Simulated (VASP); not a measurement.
Here is a VASP 6.6.1 calculation.

Contents of INCAR:

```
PREC = Accurate
ENCUT = 520
EDIFF = 1E-7
ISMEAR = 0
SIGMA = 0.02
LREAL = False
LASPH = True
NELM = 120
ALGO = Normal
ISIF = 2
LWAVE = False
LCHARG = False
GGA = PS
IBRION = 2
NSW = 60
EDIFFG = -0.002
GGA_COMPAT = False
NELMIN = 4
```

Contents of KPOINTS:

```
regular mesh
0
Gamma
  6 6 6
```

POSCAR

```
MgS
1.0
   -0.0276395738      2.5894825665      2.5894825665
    2.5894825665     -0.0276395738      2.5894825665
    2.5894825665      2.5894825665     -0.0276395738
Mg S
1 1
Direct
    0.0000000000      0.0000000000      0.0000000000
    0.5000000000      0.5000000000      0.5000000000
```

Potentials or basis: VASP PAW PBE potentials, release 64 (Mg, S).

The run is started by

```bash
$ cat potpaw_PBE.64/Mg/POTCAR potpaw_PBE.64/S/POTCAR > POTCAR
$ mpirun -np 1 vasp_std > vasp.out
```

Question: Estimate the band gap on the k mesh.

Answer: 2.60 eV (least direct gap 3.48 eV).

Stress tensor (GPa, compression positive):
```
-1.24  0.56  0.56
 0.56 -1.24  0.56
 0.56  0.56 -1.24
```

Caveat: the cell differs from its parent crystal (strained cell); the PAW data sets were made with another functional, which shifts forces and pressure a little. A k mesh can miss the band edges.

Run time: the PBEsol relaxation behind this (2 atoms in its input) took 20 s on one MPI rank of Intel Xeon 8481C. The host was shared with other jobs, which can slow a run.
